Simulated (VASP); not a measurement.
Input of a VASP 6.6.1 run:

INCAR

```
SYSTEM = MgF2
  PREC = Accurate
  ENCUT = 600
  EDIFF = 1E-6
  ISMEAR = 0
  SIGMA = 0.1
  LREAL = .FALSE.
  LASPH = .TRUE.
  NELM = 120
  ALGO = Normal
  ISIF = 2
  LWAVE = .FALSE.
  LCHARG = .FALSE.
  GGA = PE
  NBANDS = 60
  GGA_COMPAT = .FALSE.
```

Contents of KPOINTS:

```
Automatic mesh
0
G
  4 4 4
  0 0 0
```

File POSCAR:

```
MgF2
1.0
    5.0123390000      0.0000000000      0.0000000000
    0.0000000000      5.0123390000      0.0000000000
    0.0000000000      0.0000000000      5.0123390000
Mg F
4 8
Direct
    0.0000000000      0.5000000000      0.5000000000
    0.5000000000      0.5000000000      0.0000000000
    0.5000000000      0.0000000000      0.5000000000
    0.0000000000      0.0000000000      0.0000000000
    0.3399270000      0.1600730000      0.8399270000
    0.1600730000      0.8399270000      0.3399270000
    0.8399270000      0.3399270000      0.1600730000
    0.6600730000      0.6600730000      0.6600730000
    0.3399270000      0.3399270000      0.3399270000
    0.1600730000      0.6600730000      0.8399270000
    0.8399270000      0.1600730000      0.6600730000
    0.6600730000      0.8399270000      0.1600730000
```

Potentials or basis: VASP PAW PBE potentials, release 64 (Mg_sv, F).

The run is started by

```bash
$ cat potpaw_PBE.64/Mg_sv/POTCAR potpaw_PBE.64/F/POTCAR > POTCAR
$ mpirun -np 1 vasp_std > vasp.out
```

Task: Predict the pressure.

Result: -0.2 GPa.

Task: Estimate the band gap on the k mesh.

Result: 6.72 eV.

Caveat: the cutoff is under 1.25 times the usual one of these potentials, so pressure, stress and relaxed cells hold a basis-set (Pulay) error.

The PBE single point behind this (12 atoms in its input) took 47 s of wall time on one MPI rank of Intel Xeon 6975P-C (Granite Rapids). The host was shared, so the time is rough.
